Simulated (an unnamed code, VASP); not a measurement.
# AlCd2O: VASP beside the unnamed code

```
Al Cd O
1.0
     2.36856   -3.45356    0.00000
     2.36856    3.45356    0.00000
     0.00000    0.00000    4.57777
Al Cd O
1 2 1
Direct
  0.50000 0.50000 0.00000
  0.69506 0.30494 0.50000
  0.30494 0.69506 0.50000
  0.00000 0.00000 0.00000
```

Alike in both runs: task relaxation of cell and atoms; functional PBE; k mesh 4 × 4 × 4; occupations gaussian, width 0.1 eV; no spin polarisation.

```csv
,VASP,unnamed code
version,VASP 6.6.1,unnamed code
potentials or method,"VASP PAW PBE potentials, release 64 (Al, Cd_sv_GW, O)","scalar-relativistic, plane waves, PAW"
plane-wave cutoff (eV),700,420
valence electrons in the cell,49,49
```

|  | VASP | unnamed code | unnamed code less VASP |
| --- | --- | --- | --- |
| gap on the k mesh at the Fermi level, each at its own relaxed structure (eV) | none | none | - |
| relaxed volume (Å³/atom) | 22.90 | 24.24 | +1.345 |
| relaxed length of the cell vector where the two differ most in proportion (Å) | 5.300 | 5.520 | +0.2209 |

A gap of «none» marks a metal or a gap that the smearing closes. One of these differences is far larger than is usual between the two programs; its cause wasn't traced.

The k mesh is coarse, so the values compare programs but aren't converged. Noted on VASP's run: the volume moved by over 15 %.

Run times:

- unnamed code: 151 s of wall time on 1 thread of an Intel Xeon at 2.5 GHz (Skylake/Cascade Lake), started by `dft run input.yaml --threads 1 --pin off --max-ram 2560MiB --backend cpu --events-out ev --progress --plain --runs-dir out`.

Each time is that of a single run on a shared host, so it is rough. The unnamed code's time covers its whole relaxation, of 24 steps. The unnamed code was a development build. These times show the scale of the cost.
